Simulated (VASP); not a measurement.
# LaYN2 (P4/mmm) in VASP: single point with PBE

Aim: the single point of LaYN2 with PBE.

Program: VASP 6.6.1. These are calculated values, not measurements. Logs are shortened: lines on timing, memory, paths and dates and some standing lists are left out, and cuts for length are marked.

## 1. The cell of the first run

It takes space group P4/mmm (No. 123, tetragonal). The conventional cell has a = 4.554 Å, b = 4.554 Å, c = 3.220 Å, α = 90.00°, β = 90.00°, γ = 90.00°. Within 3.7 Å of La (site symmetry 4/mmm) lie 8 N at 2.79 Å and 4 Y at 3.22 Å and 2 La at 3.22 Å. Y (site symmetry 4/mmm) has 8 N at 2.79 Å and 4 La at 3.22 Å and 2 Y at 3.22 Å within 3.7 Å. Within 3.7 Å of N (site symmetry mmm) lie 4 La at 2.79 Å and 4 Y at 2.79 Å and 6 N at 3.22 Å.

## 2. Single point, PBE

File INCAR:

```
SYSTEM = LaYN2
PREC     = Accurate       ! precision mode
ENCUT    = 600            ! plane-wave cutoff, eV
EDIFF    = 1E-6           ! SCF threshold, eV
ISMEAR   = 0              ! smearing method
SIGMA    = 0.1            ! smearing width, eV
LREAL    = .False.        ! projectors in reciprocal space
LASPH    = .True.         ! aspherical terms in the spheres
NELM     = 200            ! most SCF steps
ALGO     = Normal         ! electronic algorithm
ISIF     = 2              ! what is computed and relaxed
LWAVE    = .False.        ! write WAVECAR
LCHARG   = .False.        ! write CHGCAR
GGA      = PE             ! functional
NBANDS   = 24             ! bands
GGA_COMPAT= .False.      
LMAXMIX  = 6              ! l up to which the mixer works
```

File KPOINTS:

```
regular mesh
0
Gamma
  4 4 6
  0 0 0
```

File POSCAR:

```
LaYN2
1.0
    4.5535070300      0.0000000000      0.0000000000
    0.0000000000      4.5535070300      0.0000000000
    0.0000000000      0.0000000000      3.2199773400
La Y N
1 1 2
Direct
    0.0000000000      0.0000000000      0.0000000000
    0.5000000000      0.5000000000      0.0000000000
    0.0000000000      0.5000000000      0.5000000000
    0.5000000000      0.0000000000      0.5000000000
```

Potentials or basis: VASP PAW PBE potentials, release 64 (La, Y_sv, N).

Command:

```bash
$ cat potpaw_PBE.64/La/POTCAR potpaw_PBE.64/Y_sv/POTCAR potpaw_PBE.64/N/POTCAR > POTCAR
$ mpirun -np 1 vasp_std > vasp.out
```

OUTCAR:

```text
SYSTEM = LaYN2
   PREC = Accurate
   ENCUT = 600
   EDIFF = 1E-6
   ISMEAR = 0
   LREAL = .False.
   LASPH = .True.
   NELM = 200
   ISIF = 2
   GGA = PE

 ion  position               nearest neighbor table
   1  0.000  0.000  0.000-   2 3.22   2 3.22   2 3.22   2 3.22
   2  0.500  0.500  0.000-   3 2.79   4 2.79   3 2.79   4 2.79   4 2.79   4 2.79   3 2.79   3 2.79
                             1 3.22   1 3.22   1 3.22   1 3.22
   3  0.000  0.500  0.500-   2 2.79   2 2.79   2 2.79   2 2.79
   4  0.500  0.000  0.500-   2 2.79   2 2.79   2 2.79   2 2.79

  LATTYP: Found a simple tetragonal cell.
 ALAT       =     4.5535070300
 C/A-ratio  =     0.7071422793

  Lattice vectors:

 A1 = (   4.5535070300,   0.0000000000,   0.0000000000)
 A2 = (   0.0000000000,   4.5535070300,   0.0000000000)
 A3 = (   0.0000000000,   0.0000000000,   3.2199773400)

Analysis of symmetry for initial positions (statically):
=====================================================================
 Subroutine PRICEL returns:
 Original cell was already a primitive cell.

 Routine SETGRP: Setting up the symmetry group for a
 simple tetragonal supercell.

 Subroutine GETGRP returns: Found 16 space group operations
 (whereof 16 operations were pure point group operations)
 out of a pool of 16 trial point group operations.

The static configuration has the point symmetry D_4h.

Analysis of symmetry for dynamics (positions and initial velocities):
=====================================================================
 Subroutine PRICEL returns:
 Original cell was already a primitive cell.

 Routine SETGRP: Setting up the symmetry group for a
 simple tetragonal supercell.

 Subroutine GETGRP returns: Found 16 space group operations
 (whereof 16 operations were pure point group operations)
 out of a pool of 16 trial point group operations.

The dynamic configuration has the point symmetry D_4h.

 Subroutine INISYM returns: Found 16 space group operations
 (whereof 16 operations are pure point group operations),
 and found     1 'primitive' translations

----------------------------------------------------------------------------------------

                                     Primitive cell

  volume of cell :      66.7644

  direct lattice vectors                    reciprocal lattice vectors
     4.553507030  0.000000000  0.000000000     0.219610949  0.000000000  0.000000000
     0.000000000  4.553507030  0.000000000     0.000000000  0.219610949  0.000000000
     0.000000000  0.000000000  3.219977340     0.000000000  0.000000000  0.310561192

  length of vectors
     4.553507030  4.553507030  3.219977340     0.219610949  0.219610949  0.310561192

  position of ions in fractional coordinates (direct lattice)
     0.000000000  0.000000000  0.000000000
     0.500000000  0.500000000  0.000000000
     0.000000000  0.500000000  0.500000000
     0.500000000  0.000000000  0.500000000

  ion indices of the primitive-cell ions
   primitive index   ion index
                 1           1
                 2           2
                 3           3
                 4           4

----------------------------------------------------------------------------------------

 KPOINTS: regular mesh

Automatic generation of k-mesh.
 Grid dimensions read from file:
 generate k-points for:    4    4    6

 Generating k-lattice:

  Cartesian coordinates                     Fractional coordinates (reciprocal lattice)
     0.054902737  0.000000000  0.000000000     0.250000000  0.000000000  0.000000000
     0.000000000  0.054902737  0.000000000     0.000000000  0.250000000  0.000000000
     0.000000000  0.000000000  0.051760199     0.000000000  0.000000000  0.166666667

  Length of vectors
     0.054902737  0.054902737  0.051760199

  Shift w.r.t. Gamma in fractional coordinates (k-lattice)
     0.000000000  0.000000000  0.000000000

 Subroutine IBZKPT returns following result:
 ===========================================

 Found     24 irreducible k-points:

 Following reciprocal coordinates:
            Coordinates               Weight
  0.000000  0.000000  0.000000      1.000000
  0.250000  0.000000  0.000000      4.000000
  0.500000  0.000000  0.000000      2.000000
  0.250000  0.250000  0.000000      4.000000
  0.500000  0.250000  0.000000      4.000000
  0.500000  0.500000  0.000000      1.000000
[... 16 lines left out ...]
  0.500000  0.250000  0.500000      4.000000
  0.500000  0.500000  0.500000      1.000000
   k-points           NKPTS =     24   k-points in BZ     NKDIM =     24   number of bands    NBANDS=     24
   number of dos      NEDOS =    301   number of ions     NIONS =      4
   total plane-waves  NPLWV =  36288
   dimension x,y,z NGX =    36 NGY =   36 NGZ =   28
   dimension x,y,z NGXF=    72 NGYF=   72 NGZF=   56
   ions per type =               1   1   2
   NGX,Y,Z   is equivalent  to a cutoff of  13.14, 13.14, 14.46 a.u.
   NGXF,Y,Z  is equivalent  to a cutoff of  26.29, 26.29, 28.91 a.u.
 SYSTEM =  LaYN2
   PREC   = accura    normal or accurate (medium, high low for compatibility)
   ISTART =      0    job   : 0-new  1-cont  2-samecut
   ICHARG =      2    charge: 1-file 2-atom 10-const
   ISPIN  =      1    spin polarized calculation?
   LNONCOLLINEAR =      F non collinear calculations
   LSORBIT =      F    spin-orbit coupling
   LASPH  =      T    aspherical Exc in radial PAW
   ENCUT  =  600.0 eV  44.10 Ry    6.64 a.u.   9.09  9.09  6.43*2*pi/ulx,y,z
   NELM   =    200;   NELMIN=  2; NELMDL= -5     # of ELM steps
   EDIFF  = 0.1E-05   stopping-criterion for ELM
   LREAL  =      F    real-space projection
   EDIFFG = 0.1E-04   stopping-criterion for IOM
   NSW    =      0    number of steps for IOM
   IBRION =     -1    ionic relax: 0-MD 1-quasi-New 2-CG
   NFREE  =      0    steps in history (QN), initial steepest desc. (CG)
   ISIF   =      2    stress and relaxation
   ISYM   =      2    0-nonsym 1-usesym 2-fastsym
   POTIM  = 0.5000    time-step for ionic-motion
   TEBEG  =    0.0;   TEEND  =   0.0 temperature during run
   PSTRESS=    0.0 pullay stress
   NELECT =      32.0000    total number of electrons
   NUPDOWN=      -1.0000    fix difference up-down
   EMIN   =  10.00;   EMAX   =-10.00  energy-range for DOS
   EFERMI =   0.00;   METHOD = LEGACY
   ISMEAR =     0;   SIGMA  =   0.10  broadening in eV -4-tet -1-fermi 0-gaus
   EFERMI_NEDOS =   21; number of points for ismear=-14 and -15
   IALGO  =     38    algorithm
   IMIX   =      4    mixing-type and parameters
     AMIX     =   0.40;   BMIX     =  1.00
     AMIX_MAG =   1.60;   BMIX_MAG =  1.00
  volume/ion in A,a.u.               =      16.69       112.64
  Fermi-wavevector in a.u.,A,eV,Ry     =   1.281179  2.421078 22.332877  1.641420
  Thomas-Fermi vector in A             =   2.413564
   LORBIT       =      0    0 simple, 1 ext, 2 COOP (PROOUT), +10 PAW based schemes
   GGA     = PE    functional components
   LHFCALC =     F    Hartree Fock is set to
   AEXX    =    0.0000 exact exchange contribution
   IVDW    =     0    specifies the selected vdW correction
   LEPSILON=     F    determine dielectric tensor
   LRPA    =     F    only Hartree local field effects (RPA)
 non-spin polarized calculation
 Gauss-broadening in eV      SIGMA  =   0.10
  energy-cutoff  :      600.00
  volume of cell :       66.76
 maximum number of plane-waves:      2280
   NGX = 19   NGY = 19   NGZ = 13

 number of electron      32.0000003 magnetization

 Free energy of the ion-electron system (eV)
  ---------------------------------------------------
  ext. energy  EPLUGINS =         0.00000000
  ---------------------------------------------------
  free energy    TOTEN  =       -30.46741405 eV

  energy without entropy =      -30.46217271  energy(sigma->0) =      -30.46479338

 E-fermi :   6.7582     XC(G=0): -11.0224

 val. band max:        6.7319057437   @ k =   0.5000   0.5000   0.3333
 cond. band min:       6.7850516379   @ k =   0.2500   0.2500   0.0000
 fundamental gap:      0.0531458942
 Fermi energy:         6.7582403374

 k-point     1 :       0.0000    0.0000    0.0000
  band No.  band energies     occupation
      1     -36.1194      2.00000
      2     -25.1213      2.00000
      3     -16.1398      2.00000
      4     -16.1398      2.00000
      5     -15.6796      2.00000
      6      -8.9281      2.00000
[... 16 lines left out ...]
     23      10.1769      0.00000
     24      10.2806      0.00000

 k-point     2 :       0.2500    0.0000    0.0000
  band No.  band energies     occupation
      1     -36.1185      2.00000
      2     -25.1213      2.00000
      3     -16.1412      2.00000
      4     -16.1282      2.00000
      5     -15.6778      2.00000
      6      -9.3065      2.00000
[... 16 lines left out ...]
     23      10.0162      0.00000
     24      10.3350      0.00000

 k-point     3 :       0.5000    0.0000    0.0000
  band No.  band energies     occupation
      1     -36.1176      2.00000
      2     -25.1214      2.00000
      3     -16.1421      2.00000
      4     -16.1165      2.00000
      5     -15.6759      2.00000
      6      -9.6097      2.00000
[... 16 lines left out ...]
     23      10.2267      0.00000
     24      10.2425      0.00000
[... 514 lines left out ...]
 k-point    23 :       0.5000    0.2500    0.5000
  band No.  band energies     occupation
      1     -36.0431      2.00000
      2     -24.7882      2.00000
      3     -16.4135      2.00000
      4     -16.0553      2.00000
      5     -16.0520      2.00000
      6     -10.0744      2.00000
[... 16 lines left out ...]
     23      10.1561      0.00000
     24      10.3872      0.00000

 k-point    24 :       0.5000    0.5000    0.5000
  band No.  band energies     occupation
      1     -36.0425      2.00000
      2     -24.7817      2.00000
      3     -16.4068      2.00000
      4     -16.0841      2.00000
      5     -16.0841      2.00000
      6      -9.9925      2.00000
[... 16 lines left out ...]
     23      10.1107      0.00000
     24      10.2371      0.00000

------------------------ aborting loop because EDIFF is reached ----------------------------------------

  FORCE on cell =-STRESS in cart. coord.  units (eV):
  Direction    XX          YY          ZZ          XY          YZ          ZX
  --------------------------------------------------------------------------------------
  -------------------------------------------------------------------------------------
  Total       -5.1597297     -5.1597297     -5.3275582      0.0000000      0.0000000      0.0000000
  in kB     -123.8205403   -123.8205403   -127.8480017      0.0000000      0.0000000      0.0000000
  external PRESSURE =    -125.1630274 kB  Pullay stress =       0.0000000 kB

 VOLUME and BASIS-vectors are now :
 -----------------------------------------------------------------------------
  energy-cutoff  :      600.00
  volume of cell :       66.76
      direct lattice vectors                 reciprocal lattice vectors
     4.553507030  0.000000000  0.000000000     0.219610949  0.000000000  0.000000000
     0.000000000  4.553507030  0.000000000     0.000000000  0.219610949  0.000000000
     0.000000000  0.000000000  3.219977340     0.000000000  0.000000000  0.310561192

 POSITION                                       TOTAL-FORCE (eV/Angst)
 -----------------------------------------------------------------------------------
      0.00000      0.00000      0.00000         0.000000      0.000000      0.000000
      2.27675      2.27675      0.00000         0.000000      0.000000      0.000000
      0.00000      2.27675      1.60999         0.000000      0.000000      0.000000
      2.27675      0.00000      1.60999         0.000000      0.000000      0.000000
 -----------------------------------------------------------------------------------
    total drift:                                0.000000      0.000000      0.000000

  FREE ENERGIE OF THE ION-ELECTRON SYSTEM (eV)
  ---------------------------------------------------
  free  energy   TOTEN  =       -30.4674140534 eV

  energy  without entropy=      -30.4621727106  energy(sigma->0) =      -30.46479338
```

Run time: 31 s. Hardware: 1 thread of Intel Xeon 6975P-C (Granite Rapids), shared host; peak memory 0.22 GiB.

Results:

```
Free energy            : -30.4674 eV
Pressure               : -12.5 GPa
Band gap on the k mesh : zero (band 16 reaches 7.18 eV, above the bottom of band 17 at 6.57 eV)
```

Caveat: spin-orbit coupling is left out, which moves the levels of the heavy elements.
